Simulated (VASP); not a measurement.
Bi2Se3: single point with PBEsol+D4

System: Bi2Se3, a slab with vacuum.

```
CELL_PARAMETERS angstrom
4.02166 0.00000 0.00000
-2.01083 3.48286 0.00000
0.00000 0.00000 30.58000
ATOMIC_POSITIONS crystal
Se 0.66667 0.33333 0.52847
Se 0.00000 0.00000 0.64441
Se 0.33333 0.66667 0.76031
Bi 0.33333 0.66667 0.58097
Bi 0.66667 0.33333 0.70796
```

| Property | Result |
| --- | --- |
| Program | VASP 6.6.1 |
| Task | single point |
| Functional | PBEsol |
| Dispersion | D4 |
| Potentials or basis | VASP PAW PBE potentials, release 64 (Se, Bi_d) |
| Cutoff | 400 eV |
| k mesh | 12 × 12 × 1 |
| Occupations | gaussian, width 0.04 eV |
| Spin | no spin polarisation |
| Dipole correction | yes |
| Further INCAR settings | ALGO = Normal; EDIFF = 1e-06; NBANDS = 32; NELMDL = -8 |

```yaml
Largest_force: 0.031 eV/Å
Band_gap_on_the_k_mesh: 0.99 eV (least direct gap 1.32 eV)
Dispersion_energy_per_atom: -0.202 eV
```

Forces on the atoms (eV/Å):
```
Se   0.000  0.000  0.012
Se   0.000  0.000  0.011
Se   0.000  0.000  0.021
Bi   0.000  0.000 -0.031
Bi   0.000  0.000 -0.013
```

Levels at points of the mesh, in eV from the valence-band top:
```tsv
k point	band 20	band 21	band 22	band 23	band 24	band 25	band 26	band 27	band 28	band 29
(0.00, 0.00, 0.00)	-1.02	-0.91	-0.66	-0.66	-0.32	0.99	2.23	2.23	2.79	3.23
(0.50, 0.00, 0.00)	-2.20	-2.03	-1.33	-0.91	-0.69	1.61	2.62	2.77	3.53	4.20
```

Run time: 5.7 min on 1 thread of Intel Xeon 8481C, on a shared host, peak memory 0.48 GiB.

Caveat: the PAW data sets were made with another functional, which shifts forces and pressure a little; spin-orbit coupling is left out, which moves the levels of the heavy elements.
